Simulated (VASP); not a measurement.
Here is a VASP 6.6.1 calculation.

Contents of INCAR:

```
ALGO = Normal ; EDIFF = 1E-6
ENCUT = 520 ; GGA = PE
GGA_COMPAT = F ; ISIF = 2
ISMEAR = -1 ; LASPH = T
LCHARG = T ; LELF = T
LREAL = F ; LVHAR = T
LWAVE = F ; NBANDS = 15
NELM = 120 ; PREC = Accurate
SIGMA = 0.1
```

File KPOINTS:

```
Automatic mesh
0
Gamma
  5 5 7
  0.5 0.5 0
```

The input POSCAR:

```
Al2BN
1.0
    3.6694160000     -0.2252080000     -0.0734950000
   -0.1866050000      3.7609990000     -0.2666060000
   -0.6298990000      0.2336640000      2.6902230000
B Al N
1 2 1
Direct
    0.6498900000      0.8174830000      0.7591370000
    0.1636440000      0.4658210000      0.7738730000
    0.1586820000      0.9670350000      0.2721170000
    0.6902660000      0.2091610000      0.3150790000
```

Potentials or basis: VASP PAW PBE potentials, release 64 (B, Al, N).

Run with:

```bash
$ cat potpaw_PBE.64/B/POTCAR potpaw_PBE.64/Al/POTCAR potpaw_PBE.64/N/POTCAR > POTCAR
$ mpirun -np 1 vasp_std > vasp.out
```

Predict the largest force.

2.880 eV/Å.

What does it give for the pressure?

39.4 GPa.

Predict the band gap on the k mesh.

zero (bands 7 and 8 overlap by 2.18 eV).

Stress tensor (GPa, compression positive):
```
14.03  1.05  4.59
 1.05 58.17 -5.76
 4.59 -5.76 46.01
```

The PBE single point behind this (4 atoms in its input) took 26 s of wall time on one MPI rank of Intel Xeon 8481C. The host was shared with other jobs.
